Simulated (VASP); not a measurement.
# SbOs (CsCl type) (Pm-3m) in VASP: notebook

The runs below take SbOs (CsCl type) through single point, with PBE.

Everything below comes from runs of VASP 6.6.1. Logs are shortened: lines on timing, memory, paths and dates and some standing lists are left out, and cuts for length are marked.

### Step 1. The cell of the first run

Symmetry: Pm-3m, No. 221, cubic system. Conventional cell: a = 3.292 Å, b = 3.292 Å, c = 3.292 Å, α = 90.00°, β = 90.00°, γ = 90.00°. Within 3.8 Å of Os (site symmetry m-3m) lie 8 Sb at 2.85 Å and 6 Os at 3.29 Å. Sb (site symmetry m-3m) has 8 Os at 2.85 Å and 6 Sb at 3.29 Å within 3.8 Å.

### Step 2. Single point, PBE (17.84 Å³/atom)

INCAR

```
ALGO = Normal
EDIFF = 1E-6
ENCUT = 600
GGA = PE
GGA_COMPAT = False
ISIF = 2
ISMEAR = -1
LASPH = True
LCHARG = False
LREAL = False
LWAVE = False
NBANDS = 14
NELM = 120
PREC = Accurate
SIGMA = 0.05
```

KPOINTS

```
k-points
0
Gamma
  12 12 12
```

POSCAR

```
SbOs
1.0
    3.2920467046      0.0000000000      0.0000000000
    0.0000000000      3.2920467046      0.0000000000
    0.0000000000      0.0000000000      3.2920467046
Os Sb
1 1
Direct
    0.0000000000      0.0000000000      0.0000000000
    0.5000000000      0.5000000000      0.5000000000
```

Potentials or basis: VASP PAW PBE potentials, release 64 (Os, Sb).

On the command line:

```sh
> cat potpaw_PBE.64/Os/POTCAR potpaw_PBE.64/Sb/POTCAR > POTCAR
> mpirun -np 1 vasp_std > vasp.out
```

OUTCAR:

```text
EDIFF = 1E-6
   ENCUT = 600
   GGA = PE
   ISIF = 2
   ISMEAR = -1
   LASPH = True
   LREAL = False
   NELM = 120
   PREC = Accurate

 ion  position               nearest neighbor table
   1  0.000  0.000  0.000-   2 2.85   2 2.85   2 2.85   2 2.85   2 2.85   2 2.85   2 2.85   2 2.85

   2  0.500  0.500  0.500-   1 2.85   1 2.85   1 2.85   1 2.85   1 2.85   1 2.85   1 2.85   1 2.85

  LATTYP: Found a simple cubic cell.
 ALAT       =     3.2920467046

  Lattice vectors:

 A1 = (   3.2920467046,   0.0000000000,   0.0000000000)
 A2 = (   0.0000000000,   3.2920467046,   0.0000000000)
 A3 = (   0.0000000000,   0.0000000000,   3.2920467046)

Analysis of symmetry for initial positions (statically):
=====================================================================
 Subroutine PRICEL returns:
 Original cell was already a primitive cell.

 Routine SETGRP: Setting up the symmetry group for a
 simple cubic supercell.

 Subroutine GETGRP returns: Found 48 space group operations
 (whereof 48 operations were pure point group operations)
 out of a pool of 48 trial point group operations.

The static configuration has the point symmetry O_h .

Analysis of symmetry for dynamics (positions and initial velocities):
=====================================================================
 Subroutine PRICEL returns:
 Original cell was already a primitive cell.

 Routine SETGRP: Setting up the symmetry group for a
 simple cubic supercell.

 Subroutine GETGRP returns: Found 48 space group operations
 (whereof 48 operations were pure point group operations)
 out of a pool of 48 trial point group operations.

The dynamic configuration has the point symmetry O_h .

 Subroutine INISYM returns: Found 48 space group operations
 (whereof 48 operations are pure point group operations),
 and found     1 'primitive' translations

----------------------------------------------------------------------------------------

                                     Primitive cell

  volume of cell :      35.6778

  direct lattice vectors                    reciprocal lattice vectors
     3.292046705  0.000000000  0.000000000     0.303762398  0.000000000  0.000000000
     0.000000000  3.292046705  0.000000000     0.000000000  0.303762398  0.000000000
     0.000000000  0.000000000  3.292046705     0.000000000  0.000000000  0.303762398

  length of vectors
     3.292046705  3.292046705  3.292046705     0.303762398  0.303762398  0.303762398

  position of ions in fractional coordinates (direct lattice)
     0.000000000  0.000000000  0.000000000
     0.500000000  0.500000000  0.500000000

  ion indices of the primitive-cell ions
   primitive index   ion index
                 1           1
                 2           2

----------------------------------------------------------------------------------------

 KPOINTS: k-points

Automatic generation of k-mesh.
 Grid dimensions read from file:
 generate k-points for:   12   12   12

 Generating k-lattice:

  Cartesian coordinates                     Fractional coordinates (reciprocal lattice)
     0.025313533  0.000000000  0.000000000     0.083333333  0.000000000  0.000000000
     0.000000000  0.025313533  0.000000000     0.000000000  0.083333333  0.000000000
     0.000000000  0.000000000  0.025313533     0.000000000  0.000000000  0.083333333

  Length of vectors
     0.025313533  0.025313533  0.025313533

  Shift w.r.t. Gamma in fractional coordinates (k-lattice)
     0.000000000  0.000000000  0.000000000

 Subroutine IBZKPT returns following result:
 ===========================================

 Found     84 irreducible k-points:

 Following reciprocal coordinates:
            Coordinates               Weight
  0.000000  0.000000  0.000000      1.000000
  0.083333  0.000000  0.000000      6.000000
  0.166667  0.000000  0.000000      6.000000
  0.250000  0.000000  0.000000      6.000000
  0.333333  0.000000  0.000000      6.000000
  0.416667  0.000000  0.000000      6.000000
[... 16 lines left out ...]
  0.333333  0.333333  0.000000     12.000000
  0.416667  0.333333  0.000000     24.000000
 [... further k-points ...]
   k-points           NKPTS =     84   k-points in BZ     NKDIM =     84   number of bands    NBANDS=     14
   number of dos      NEDOS =    301   number of ions     NIONS =      2
   total plane-waves  NPLWV =  21952
   dimension x,y,z NGX =    28 NGY =   28 NGZ =   28
   dimension x,y,z NGXF=    56 NGYF=   56 NGZF=   56
   ions per type =               1   1
   NGX,Y,Z   is equivalent  to a cutoff of  14.14, 14.14, 14.14 a.u.
   NGXF,Y,Z  is equivalent  to a cutoff of  28.28, 28.28, 28.28 a.u.
 SYSTEM =  unknown system
   PREC   = accura    normal or accurate (medium, high low for compatibility)
   ISTART =      0    job   : 0-new  1-cont  2-samecut
   ICHARG =      2    charge: 1-file 2-atom 10-const
   ISPIN  =      1    spin polarized calculation?
   LNONCOLLINEAR =      F non collinear calculations
   LSORBIT =      F    spin-orbit coupling
   LASPH  =      T    aspherical Exc in radial PAW
   ENCUT  =  600.0 eV  44.10 Ry    6.64 a.u.   6.58  6.58  6.58*2*pi/ulx,y,z
   NELM   =    120;   NELMIN=  2; NELMDL= -5     # of ELM steps
   EDIFF  = 0.1E-05   stopping-criterion for ELM
   LREAL  =      F    real-space projection
   EDIFFG = 0.1E-04   stopping-criterion for IOM
   NSW    =      0    number of steps for IOM
   IBRION =     -1    ionic relax: 0-MD 1-quasi-New 2-CG
   NFREE  =      0    steps in history (QN), initial steepest desc. (CG)
   ISIF   =      2    stress and relaxation
   ISYM   =      2    0-nonsym 1-usesym 2-fastsym
   POTIM  = 0.5000    time-step for ionic-motion
   TEBEG  =    0.0;   TEEND  =   0.0 temperature during run
   PSTRESS=    0.0 pullay stress
   NELECT =      13.0000    total number of electrons
   NUPDOWN=      -1.0000    fix difference up-down
   EMIN   =  10.00;   EMAX   =-10.00  energy-range for DOS
   EFERMI =   0.00;   METHOD = LEGACY
   ISMEAR =    -1;   SIGMA  =   0.05  broadening in eV -4-tet -1-fermi 0-gaus
   EFERMI_NEDOS =   21; number of points for ismear=-14 and -15
   IALGO  =     38    algorithm
   IMIX   =      4    mixing-type and parameters
     AMIX     =   0.40;   BMIX     =  1.00
     AMIX_MAG =   1.60;   BMIX_MAG =  1.00
  volume/ion in A,a.u.               =      17.84       120.38
  Fermi-wavevector in a.u.,A,eV,Ry     =   1.169293  2.209643 18.602508  1.367246
  Thomas-Fermi vector in A             =   2.305768
   LORBIT       =      0    0 simple, 1 ext, 2 COOP (PROOUT), +10 PAW based schemes
   GGA     = PE    functional components
   LHFCALC =     F    Hartree Fock is set to
   AEXX    =    0.0000 exact exchange contribution
   IVDW    =     0    specifies the selected vdW correction
   LEPSILON=     F    determine dielectric tensor
   LRPA    =     F    only Hartree local field effects (RPA)
 non-spin polarized calculation
  energy-cutoff  :      600.00
  volume of cell :       35.68
 maximum number of plane-waves:      1213
 NGX is ok and might be reduce to    28

 number of electron      13.0000001 magnetization

 Free energy of the ion-electron system (eV)
  ---------------------------------------------------
  ext. energy  EPLUGINS =         0.00000000
  ---------------------------------------------------
  free energy    TOTEN  =       -14.04717498 eV

  energy without entropy =      -14.02754325  energy(sigma->0) =      -14.03735912

 E-fermi :  10.8340     XC(G=0): -12.3779

 val. band max:       10.8089229814   @ k =   0.4167   0.1667   0.0000
 cond. band min:      10.8539052167   @ k =   0.4167   0.1667   0.0833
 fundamental gap:      0.0449822353
 Fermi energy:        10.8340126809

 k-point     1 :       0.0000    0.0000    0.0000
  band No.  band energies     occupation
      1      -3.2079      2.00000
      2       6.6418      2.00000
      3       6.6418      2.00000
      4       9.7406      2.00000
      5       9.7406      2.00000
      6       9.7406      2.00000
      7      11.1711      0.00236
      8      11.1711      0.00236
      9      11.1711      0.00236
     10      14.8467      0.00000
     11      19.5001      0.00000
     12      19.5001      0.00000
     13      24.4354      0.00000
     14      24.4354      0.00000

 k-point     2 :       0.0833    0.0000    0.0000
  band No.  band energies     occupation
      1      -3.1001      2.00000
      2       6.5580      2.00000
      3       6.6693      2.00000
      4       9.3380      2.00000
      5       9.3380      2.00000
      6       9.7431      2.00000
      7      10.5896      1.98504
      8      11.6816      0.00000
      9      11.6816      0.00000
     10      15.4705      0.00000
     11      19.2167      0.00000
     12      19.8159      0.00000
     13      24.4231      0.00000
     14      24.4232      0.00000

 k-point     3 :       0.1667    0.0000    0.0000
  band No.  band energies     occupation
      1      -2.7807      2.00000
      2       6.1138      2.00000
      3       6.7462      2.00000
      4       8.6977      2.00000
      5       8.6977      2.00000
      6       9.7500      2.00000
      7       9.8482      2.00000
      8      12.6487      0.00000
      9      12.6487      0.00000
     10      16.3924      0.00000
     11      18.5547      0.00000
     12      20.8859      0.00000
     13      23.8141      0.00000
     14      23.8141      0.00000
[... 324 lines left out ...]
 k-point    23 :       0.3333    0.3333    0.0000
  band No.  band energies     occupation
      1      -0.4064      2.00000
      2       4.4552      2.00000
      3       5.7816      2.00000
      4       7.6767      2.00000
      5       8.2466      2.00000
      6       8.8920      2.00000
      7      10.8682      0.67124
      8      11.5085      0.00000
      9      14.5331      0.00000
     10      15.2907      0.00000
     11      18.9028      0.00000
     12      21.1623      0.00000
     13      21.3660      0.00000
     14      23.3932      0.00000

 k-point    24 :       0.4167    0.3333    0.0000
  band No.  band energies     occupation
      1       0.0190      2.00000
      2       4.1499      2.00000
      3       5.8800      2.00000
      4       7.5109      2.00000
      5       8.2705      2.00000
      6       8.8675      2.00000
      7      10.9029      0.40275
      8      11.8397      0.00000
      9      13.4918      0.00000
     10      15.1725      0.00000
     11      18.8125      0.00000
     12      20.8804      0.00000
     13      21.6127      0.00000
     14      23.0339      0.00000

 [... further k-points ...]
[... 5 lines left out ...]
  --------------------------------------------------------------------------------------
  -------------------------------------------------------------------------------------
  Total       -0.0102283     -0.0102283     -0.0102283     -0.0000000      0.0000000      0.0000000
  in kB       -0.4593201     -0.4593201     -0.4593201     -0.0000000      0.0000000      0.0000000
  external PRESSURE =      -0.4593201 kB  Pullay stress =       0.0000000 kB

 VOLUME and BASIS-vectors are now :
 -----------------------------------------------------------------------------
  energy-cutoff  :      600.00
  volume of cell :       35.68
      direct lattice vectors                 reciprocal lattice vectors
     3.292046705  0.000000000  0.000000000     0.303762398  0.000000000  0.000000000
     0.000000000  3.292046705  0.000000000     0.000000000  0.303762398  0.000000000
     0.000000000  0.000000000  3.292046705     0.000000000  0.000000000  0.303762398

 POSITION                                       TOTAL-FORCE (eV/Angst)
 -----------------------------------------------------------------------------------
      0.00000      0.00000      0.00000         0.000000      0.000000      0.000000
      1.64602      1.64602      1.64602         0.000000      0.000000      0.000000
 -----------------------------------------------------------------------------------
    total drift:                               -0.000000     -0.000000     -0.000000

  FREE ENERGIE OF THE ION-ELECTRON SYSTEM (eV)
  ---------------------------------------------------
  free  energy   TOTEN  =       -14.0471749814 eV

  energy  without entropy=      -14.0275432515  energy(sigma->0) =      -14.03735912
```

It used 47 s of CPU time on 1 thread of Intel Xeon 8481C, with other jobs on the host.

What came out:

```
Free energy            : -14.0472 eV
Pressure               : 0.0 GPa
Band gap on the k mesh : zero (an odd number of electrons rules out a gap without spin polarisation)
```

Levels at points of the mesh, in eV from the Fermi level:
```csv
k point,band 3,band 4,band 5,band 6,band 7,band 8,band 9,band 10
"(0.00, 0.00, 0.00)",-4.19,-1.09,-1.09,-1.09,0.34,0.34,0.34,4.01
"(0.50, 0.00, 0.00)",-3.74,-3.48,-3.48,-1.06,0.13,5.75,6.22,6.22
"(0.50, 0.50, 0.00)",-5.33,-4.45,-2.18,-2.18,0.13,0.77,1.44,3.58
"(0.50, 0.50, 0.50)",-6.69,-6.69,0.22,0.22,1.54,1.54,1.54,3.30
```

Caveat: spin-orbit coupling is left out, which moves the levels of the heavy elements; an odd number of electrons without spin polarisation forces a metal; a magnetic or distorted state may lie lower.

### Step 3. Single point, PBE

This run uses another cell than the first one, of 14.98 Å³/atom.

INCAR

```
SYSTEM = SbOs
ALGO = Normal ; EDIFF = 1E-6
ENCUT = 600 ; GGA = PE
GGA_COMPAT = .False. ; ISIF = 2
ISMEAR = -1 ; LASPH = .True.
LCHARG = .False. ; LREAL = .False.
LWAVE = .False. ; NBANDS = 14
NELM = 120 ; PREC = Accurate
SIGMA = 0.05
```

KPOINTS

```
k-points
0
Gamma
  12 12 12
  0 0 0
```

POSCAR

```
SbOs
1.0
    3.1061737842      0.0000000000      0.0000000000
    0.0000000000      3.1061737842      0.0000000000
    0.0000000000      0.0000000000      3.1061737842
Os Sb
1 1
Direct
    0.0000000000      0.0000000000      0.0000000000
    0.5000000000      0.5000000000      0.5000000000
```

Potentials or basis: VASP PAW PBE potentials, release 64 (Os, Sb).

On the command line:

```sh
> cat potpaw_PBE.64/Os/POTCAR potpaw_PBE.64/Sb/POTCAR > POTCAR
> mpirun -np 1 vasp_std > vasp.out
```

Wall time 62 s (1 thread of AMD EPYC (Zen 3), shared host); peak memory 0.16 GiB.

The run converged. Its results:

```
Free energy            : -13.3027 eV
Pressure               : 49.7 GPa
Band gap on the k mesh : zero (an odd number of electrons rules out a gap without spin polarisation)
```

Levels at points of the mesh, in eV from the Fermi level:
| k point | band 3 | band 4 | band 5 | band 6 | band 7 | band 8 | band 9 | band 10 |
| --- | --- | --- | --- | --- | --- | --- | --- | --- |
| (0.00, 0.00, 0.00) | -5.60 | -1.51 | -1.51 | -1.51 | 0.17 | 0.17 | 0.17 | 5.98 |
| (0.50, 0.00, 0.00) | -5.11 | -4.58 | -4.58 | -1.53 | 0.11 | 5.34 | 7.74 | 7.74 |
| (0.50, 0.50, 0.00) | -6.52 | -5.68 | -2.95 | -2.95 | 0.09 | 1.61 | 1.89 | 4.13 |
| (0.50, 0.50, 0.50) | -8.45 | -6.95 | 0.23 | 0.23 | 1.31 | 1.31 | 1.31 | 4.02 |

Caveat: the cell stands under pressure; spin-orbit coupling is left out, which moves the levels of the heavy elements; an odd number of electrons without spin polarisation forces a metal; a magnetic or distorted state may lie lower.

The gap in the log of VASP goes by the Fermi energy; the results here count the filled bands.